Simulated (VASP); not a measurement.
Input of a VASP 6.6.1 run:

Contents of INCAR:

```
PREC = Accurate ; ENCUT = 520
EDIFF = 1E-6 ; ISMEAR = 0
SIGMA = 0.15 ; LREAL = False
LASPH = True ; NELM = 80
ALGO = Fast ; ISIF = 2
LWAVE = False ; LCHARG = False
GGA = PE ; IVDW = 12
NBANDS = 22
```

File KPOINTS:

```
Automatic mesh
0
Gamma
  10 10 10
```

The input POSCAR:

```
Al
1.0
   -4.0479600000      4.0479600000      0.0000000000
   -4.0479600000      0.0000000000      4.0479600000
    0.0000000000      4.0479600000      4.0479600000
Al
8
Direct
   -0.0087341128      0.0000000000      0.0000000000
    0.5000000000      0.0000000000      0.0000000000
    0.0000000000      0.5000000000      0.0000000000
    0.0000000000      0.0000000000      0.5000000000
    0.5000000000      0.5000000000      0.0000000000
    0.5000000000      0.0000000000      0.5000000000
    0.0000000000      0.5000000000      0.5000000000
    0.5000000000      0.5000000000      0.5000000000
```

Potentials or basis: VASP PAW PBE potentials, release 64 (Al).

The run is started by

```console
$ cat potpaw_PBE.64/Al/POTCAR > POTCAR
$ mpirun -np 1 vasp_std > vasp.out
```

Q: Estimate the largest force.

A: 0.220 eV/Å.

Q: Predict the dispersion energy per atom.

A: -0.335 eV.

Q: Estimate the pressure.

A: -3.8 GPa.

Forces in eV/Å, atoms in the order of the input:
```
Al  -0.156  0.156  0.000
Al   0.093 -0.093  0.000
Al   0.044  0.013 -0.048
Al  -0.013 -0.044 -0.048
Al  -0.013 -0.044  0.048
Al   0.044  0.013  0.048
Al  -0.005  0.005  0.000
Al   0.005 -0.005  0.000
```

Caveat: the cell differs from its parent crystal (atom 1 (Al) moved +0.050 Å towards its neighbour atom 2 (Al) at 2.862 Å); the cell stands under tension.

Timing: the PBE+D3(BJ) single point behind this (8 atoms in its input) took 4.2 min of wall time on one MPI rank of Intel Xeon 6975P-C (Granite Rapids). The host was shared, so the time is rough.
